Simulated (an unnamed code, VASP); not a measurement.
## TiCo3: VASP beside the unnamed code

```
Co Ti
1.0
     3.49810    0.00000    0.00000
     0.00000    3.49810    0.00000
     0.00000    0.00000    3.49810
Co Ti
3 1
Direct
  0.50000 0.50000 0.00000
  0.50000 0.00000 0.50000
  0.00000 0.50000 0.50000
  0.00000 0.00000 0.00000
```

Alike in both runs: task single point; functional PBEsol; k mesh 8 × 8 × 8; occupations fermi-dirac, width 0.05 eV; collinear spin.

```csv
,VASP,unnamed code
version,VASP 6.6.1,unnamed code
potentials or method,"VASP PAW PBE potentials, release 64 (Co, Ti_sv)",unnamed-code PAW
plane-wave cutoff (eV),520,420
valence electrons in the cell,39,63
```

VASP gave:

```
gap on the k mesh at the Fermi level (eV)                     : none
pressure (GPa)                                                : 5.5
net moment per atom (μB)                                      : 0.10
size of the moment on the site where the two differ most (μB) : 0.16
```

Q: What did the unnamed code give for the same quantities?

A: gap on the k mesh at the Fermi level (eV): none; pressure (GPa): 6.3; net moment per atom (μB): 0.11; size of the moment on the site where the two differ most (μB): 0.17.

VASP's potentials were made for PBE, not for PBEsol. Site moments also hang on the region over which each program counts them. A gap of «none» marks a metal or a gap that the smearing closes. VASP's potentials hold 39 valence electrons a cell and the unnamed code's 63, so a difference there can come from the potentials and not from the codes.

Cost of the runs:

- unnamed code: 13 s of wall time on 1 thread of an Intel Xeon at 2.3 GHz, started by `dft run input.yaml --threads 1 --pin off --max-ram 3584MiB --backend cpu --events-out ev --progress --plain --runs-dir out`.

Each run was timed once on a shared host, so it is rough. A time includes anything else that the run computed. The unnamed code was a development build. These times show the scale of the cost.
